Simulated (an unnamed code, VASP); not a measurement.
TiO2 in VASP and in the unnamed code

File POSCAR:

```
TiO2
1.0
    0.0000000000      2.3968272579      2.5269749780
    2.3968272579      0.0000000000      2.5269749780
    2.3968272579      2.3968272579      0.0000000000
Ti O
1 2
Direct
    0.0000000000      0.0000000000      0.0000000000
    0.2500000000      0.2500000000      0.2500000000
    0.7500000000      0.7500000000      0.7500000000
```

The input INCAR.step1:

```
  PREC = Accurate
  ENCUT = 1480
  ISMEAR = 0
  SIGMA = 0.01
  LREAL = F
  LASPH = T
  NELM = 120
  NBANDS = 19
  GGA = PE
  ALGO = Normal
  EDIFF = 1E-5
  LWAVE = T
  LCHARG = F
  GGA_COMPAT = F
```

File INCAR.step2:

```
  PREC = Accurate
  ENCUT = 1480
  EDIFF = 1E-6
  ISMEAR = 0
  SIGMA = 0.01
  LREAL = F
  LASPH = T
  NELM = 120
  ALGO = Normal
  ISIF = 2
  LWAVE = F
  LCHARG = T
  METAGGA = R2SCAN
  LMIXTAU = T
  LELF = T
  LVHAR = T
  NBANDS = 19
  ISTART = 1
  GGA_COMPAT = F
```

KPOINTS

```
Automatic mesh
0
Gamma
  10 10 10
```

Input for the unnamed code:

```yaml
crystal:
  lattice:
    - [0.0, 2.3968272579, 2.526974978]
    - [2.3968272579, 0.0, 2.526974978]
    - [2.3968272579, 2.3968272579, 0.0]
  atoms:
    - { symbol: Ti, position: [0.0, 0.0, 0.0] }
    - { symbol: O, position: [0.25, 0.25, 0.25] }
    - { symbol: O, position: [0.75, 0.75, 0.75] }
kpoints:
  mp_grid: { grid: [10, 10, 10] }
  band_path:
    path:
      - [0.0, 0.0, 0.0]
      - [0.5, 0.0, 0.5]
      - [0.625, 0.25, 0.625]
      - [0.375, 0.375, 0.75]
      - [0.5, 0.5, 0.5]
      - [0.5, 0.25, 0.75]
    npoints: 1
hamiltonian:
  xc: r2scan
scf:
  occupations: { method: fixed }
  n_extra_bands: 4
output:
  forces: true
  stress: true
  eigenvalues: true
```

Change from the starting cell: uniaxial_z strain +5.4%.

Alike in both runs: task single point; functional r2SCAN; k mesh 10 × 10 × 10; no spin polarisation.

|  | VASP | unnamed code |
| --- | --- | --- |
| version | VASP 6.6.1 | unnamed code |
| potentials or method | VASP PAW PBE potentials, release 64 (Ti_sv, O_h) | plane waves, PAW |
| plane-wave cutoff (eV) | 1480 | 500 |
| occupations | gaussian, width 0.01 eV | fixed |
| valence electrons in the cell | 24 | 24 |

The unnamed code gave:

* gap on the k mesh at the Fermi level (eV): 1.09
* pressure (GPa): -12.7
* traceless stress, the component that is largest in VASP (GPa): -18.78

Which values does VASP return?

gap on the k mesh at the Fermi level (eV): 1.13; pressure (GPa): -11.7; traceless stress, the component that is largest in VASP (GPa): -18.71.

VASP's potentials were made for PBE, not for r2SCAN.
